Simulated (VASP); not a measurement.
# Si in VASP: single point with r2SCAN

Aim: the single point of Si with r2SCAN.

Everything below comes from runs of VASP 6.6.1. Logs are shortened: lines on timing, memory, paths and dates and some standing lists are left out, and cuts for length are marked.

## (1) The cell of the first run

The typed cell holds 2 atoms: a = 2.790 Å, b = 2.790 Å, c = 4.413 Å, α = 90.00°, β = 90.00°, γ = 120.00°.

This isn't the form of Si at room conditions, which is diamond.

## (2) Single point, r2SCAN

File POSCAR:

```
Si
1.0
    2.7895740000      0.0000000000      0.0000000000
   -1.3947870000      2.4158430000      0.0000000000
    0.0000000000      0.0000000000      4.4133070000
Si
2
Direct
    0.3333000000      0.6667000000      0.2500000000
    0.6666000000      0.3333000000      0.7500000000
```

File INCAR.step1:

```
PREC = Accurate
ENCUT = 550
ISMEAR = -1
SIGMA = 0.1
LREAL = False
LASPH = True
NELM = 120
NBANDS = 11
GGA = PE
ALGO = Normal
EDIFF = 1E-5
LWAVE = True
LCHARG = False
GGA_COMPAT = False
```

File INCAR.step2:

```
PREC = Accurate
ENCUT = 550
EDIFF = 1E-6
ISMEAR = -1
SIGMA = 0.1
LREAL = False
LASPH = True
NELM = 120
ALGO = Normal
ISIF = 2
LWAVE = False
LCHARG = False
METAGGA = R2SCAN
LMIXTAU = True
NBANDS = 11
ISTART = 1
GGA_COMPAT = False
```

File KPOINTS:

```
regular mesh
0
Gamma
  14 14 8
```

Potentials or basis: VASP PAW PBE potentials, release 64 (Si).

Run with:

```sh
$ cat potpaw_PBE.64/Si/POTCAR > POTCAR
$ cp INCAR.step1 INCAR
$ mpirun -np 1 vasp_std > vasp.out
$ cp INCAR.step2 INCAR
$ mpirun -np 1 vasp_std > vasp.out
```

OUTCAR:

```text
PREC = Accurate
   ENCUT = 550
   EDIFF = 1E-6
   ISMEAR = -1
   LREAL = False
   LASPH = True
   NELM = 120
   ISIF = 2
   METAGGA = R2SCAN
   ISTART = 1

 ion  position               nearest neighbor table
   1  0.333  0.667  0.250-   2 2.73   2 2.73   2 2.73   2 2.73   2 2.73   2 2.73
   2  0.667  0.333  0.750-   1 2.73   1 2.73   1 2.73   1 2.73   1 2.73   1 2.73

  LATTYP: Found a hexagonal cell.
 ALAT       =     2.7895740000
 C/A-ratio  =     1.5820720296

  Lattice vectors:

 A1 = (   2.7895740000,   0.0000000000,   0.0000000000)
 A2 = (  -1.3947870000,   2.4158430000,   0.0000000000)
 A3 = (   0.0000000000,   0.0000000000,   4.4133070000)

Analysis of symmetry for initial positions (statically):
=====================================================================
 Subroutine PRICEL returns:
 Original cell was already a primitive cell.

 Routine SETGRP: Setting up the symmetry group for a
 hexagonal supercell.

 Subroutine GETGRP returns: Found  8 space group operations
 (whereof  2 operations were pure point group operations)
 out of a pool of 24 trial point group operations.

The static configuration has the point symmetry C_2 .
 The point group associated with its full space group is D_2h.

Analysis of symmetry for dynamics (positions and initial velocities):
=====================================================================
 Subroutine PRICEL returns:
 Original cell was already a primitive cell.

 Routine SETGRP: Setting up the symmetry group for a
 hexagonal supercell.

 Subroutine GETGRP returns: Found  8 space group operations
 (whereof  2 operations were pure point group operations)
 out of a pool of 24 trial point group operations.

The dynamic configuration has the point symmetry C_2 .
 The point group associated with its full space group is D_2h.

 Subroutine INISYM returns: Found  8 space group operations
 (whereof  2 operations are pure point group operations),
 and found     1 'primitive' translations

----------------------------------------------------------------------------------------

                                     Primitive cell

  volume of cell :      29.7420

  direct lattice vectors                    reciprocal lattice vectors
     2.789574000  0.000000000  0.000000000     0.358477674  0.206967092  0.000000000
    -1.394787000  2.415843000  0.000000000     0.000000000  0.413934184  0.000000000
     0.000000000  0.000000000  4.413307000     0.000000000  0.000000000  0.226587455
[... 91 lines left out ...]
   ISYM   =      2    0-nonsym 1-usesym 2-fastsym
   POTIM  = 0.5000    time-step for ionic-motion
   TEBEG  =    0.0;   TEEND  =   0.0 temperature during run
   PSTRESS=    0.0 pullay stress
   NELECT =       8.0000    total number of electrons
   NUPDOWN=      -1.0000    fix difference up-down
   EMIN   =  10.00;   EMAX   =-10.00  energy-range for DOS
   EFERMI =   0.00;   METHOD = LEGACY
   ISMEAR =    -1;   SIGMA  =   0.10  broadening in eV -4-tet -1-fermi 0-gaus
   EFERMI_NEDOS =   21; number of points for ismear=-14 and -15
   IALGO  =     38    algorithm
   IMIX   =      4    mixing-type and parameters
     AMIX     =   0.40;   BMIX     =  1.00
     AMIX_MAG =   1.60;   BMIX_MAG =  1.00
  volume/ion in A,a.u.               =      14.87       100.35
  Fermi-wavevector in a.u.,A,eV,Ry     =   1.056772  1.997009 15.194535  1.116767
  Thomas-Fermi vector in A             =   2.192020
   LORBIT       =      0    0 simple, 1 ext, 2 COOP (PROOUT), +10 PAW based schemes
   METAGGA = R2SCAN    functional components
   LHFCALC =     F    Hartree Fock is set to
   AEXX    =    0.0000 exact exchange contribution
   IVDW    =     0    specifies the selected vdW correction
   LEPSILON=     F    determine dielectric tensor
   LRPA    =     F    only Hartree local field effects (RPA)
 non-spin polarized calculation
  energy-cutoff  :      550.00
  volume of cell :       29.74
 maximum number of plane-waves:       892
 NGX is ok and might be reduce to    24

 number of electron       8.0000000 magnetization

 Free energy of the ion-electron system (eV)
  ---------------------------------------------------
  ext. energy  EPLUGINS =         0.00000000
  ---------------------------------------------------
  free energy    TOTEN  =       -16.07798106 eV

  energy without entropy =      -16.05255883  energy(sigma->0) =      -16.06526995

 E-fermi :   9.8336     XC(G=0): -11.8520

 val. band max:        9.7531322321   @ k =   0.4286   0.0714   0.0000
 cond. band min:       9.9074611099   @ k =  -0.4286   0.2857   0.2500
 fundamental gap:      0.1543288778
 Fermi energy:         9.8336195470

 k-point     1 :       0.0000    0.0000    0.0000
  band No.  band energies     occupation
      1      -5.2614      2.00000
      2       2.3753      2.00000
      3       2.7306      2.00000
      4      17.7610      0.00000
      5      17.7616      0.00000
      6      19.4238      0.00000
      7      19.4245      0.00000
      8      22.3438      0.00000
      9      22.3704      0.00000
     10      22.3798      0.00000
     11      24.0480      0.00000
[... 309 lines left out ...]
 k-point    24 :       0.2857    0.0714    0.0000
  band No.  band energies     occupation
      1      -2.4490      2.00000
      2       5.1339      2.00000
      3       5.3739      2.00000
      4       6.7422      2.00000
      5      11.9548      0.00000
      6      13.8941      0.00000
      7      14.3273      0.00000
      8      17.7295      0.00000
      9      18.4191      0.00000
     10      20.1648      0.00000
     11      24.4421      0.00000

 [... further k-points ...]

------------------------ aborting loop because EDIFF is reached ----------------------------------------

  FORCE on cell =-STRESS in cart. coord.  units (eV):
  Direction    XX          YY          ZZ          XY          YZ          ZX
  --------------------------------------------------------------------------------------
  -------------------------------------------------------------------------------------
  Total       -1.1632021     -1.1632439     -0.9559335      0.0000000      0.0000000      0.0000000
  in kB      -62.6606673    -62.6629218    -51.4952917      0.0000000      0.0000000      0.0000000
  external PRESSURE =     -58.9396269 kB  Pullay stress =       0.0000000 kB

 VOLUME and BASIS-vectors are now :
 -----------------------------------------------------------------------------
  energy-cutoff  :      550.00
  volume of cell :       29.74
      direct lattice vectors                 reciprocal lattice vectors
     2.789574000  0.000000000  0.000000000     0.358477674  0.206967092  0.000000000
    -1.394787000  2.415843000  0.000000000     0.000000000  0.413934184  0.000000000
     0.000000000  0.000000000  4.413307000     0.000000000  0.000000000  0.226587455

 POSITION                                       TOTAL-FORCE (eV/Angst)
 -----------------------------------------------------------------------------------
     -0.00014      1.61064      1.10333         0.000000      0.000070     -0.000000
      1.39465      0.80520      3.30998         0.000000     -0.000070      0.000000
 -----------------------------------------------------------------------------------
    total drift:                               -0.000001     -0.000000      0.000000

  FREE ENERGIE OF THE ION-ELECTRON SYSTEM (eV)
  ---------------------------------------------------
  free  energy   TOTEN  =       -16.0779810614 eV

  energy  without entropy=      -16.0525588314  energy(sigma->0) =      -16.06526995
```

OSZICAR.step1:

```text
N       E                     dE             d eps       ncg     rms          rms(c)
DAV:   1     0.588489054528E+01    0.58849E+01   -0.35584E+03  6270   0.639E+02
DAV:   2    -0.942139538003E+01   -0.15306E+02   -0.14695E+02  8212   0.847E+01
DAV:   3    -0.985639305310E+01   -0.43500E+00   -0.43067E+00  8154   0.115E+01
DAV:   4    -0.985805461629E+01   -0.16616E-02   -0.16613E-02  7614   0.891E-01
DAV:   5    -0.985806109171E+01   -0.64754E-05   -0.64748E-05  7937   0.511E-02    0.355E+00
DAV:   6    -0.983318492330E+01    0.24876E-01   -0.77132E-03  7233   0.415E-01    0.196E+00
DAV:   7    -0.981928899824E+01    0.13896E-01   -0.14687E-02  6997   0.569E-01    0.145E-01
DAV:   8    -0.981920442873E+01    0.84570E-04   -0.19487E-04  8942   0.958E-02    0.195E-02
DAV:   9    -0.981920507105E+01   -0.64233E-06   -0.18484E-06  4849   0.841E-03
   1 F= -.98192051E+01 E0= -.98053169E+01  d E =-.277763E-01
```

It took 5.6 min on 1 thread of Intel Xeon 8481C, shared host; peak memory 0.21 GiB.

Results:

* Free energy: -16.0780 eV
* Pressure: -5.9 GPa
* Band gap on the k mesh: zero (bands 4 and 5 overlap by 11.82 eV)

Caveat: the cell stands under tension; the PAW data sets were made with another functional, which shifts forces and pressure a little.

The gap in the log of VASP goes by the Fermi energy; the results here count the filled bands.